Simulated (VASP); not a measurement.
Crystal: PbSe.

```
CELL_PARAMETERS angstrom
4.32841 0.00000 0.00000
2.16421 3.74852 0.00000
2.16421 1.24951 3.53413
ATOMIC_POSITIONS crystal
Pb 0.00000 0.00000 0.00000
Se 0.50000 0.50000 0.50000
```

- Program: VASP 6.6.1
- Task: relaxation of cell and atoms
- Functional: LDA
- Potentials or basis: VASP PAW LDA potentials, release 64 (Pb_d, Se)
- Cutoff: 500 eV
- k mesh: 6 × 6 × 6
- Occupations: gaussian, width 0.01 eV
- Spin: no spin polarisation

At the start: pressure -2.0 GPa; volume 28.67 Å³/atom.

Problem. Where does the relaxation end?

Solution. Over 3 steps the energy falls by 7.1 meV/atom and the volume is 27.54 Å³/atom (-3.9 %); space group Fm-3m (No. 225, to 0.1 Å) before and after.

Step by step:
```
step  energy change (eV)  largest force (eV/Å)  pressure (GPa)  volume (Å³)
   1              0.0000                0.0000           -2.05        57.34
   2             -0.0125                0.0000            0.56        54.36
   3             -0.0141                0.0000            0.10        55.09
```

Final structure:
```
Pb Se
1.0
     4.27097    0.00000    0.00000
     2.13549    3.69877    0.00000
     2.13549    1.23292    3.48723
Pb Se
1 1
Direct
  0.00000 0.00000 0.00000
  0.50000 0.50000 0.50000
```

Time and hardware: the LDA cell relaxation behind this (2 atoms in its input) needed 19 s on one MPI rank of Intel Xeon 8481C. Launch command: `mpirun -np 1 vasp_std > vasp.out`. The host was shared with other jobs.
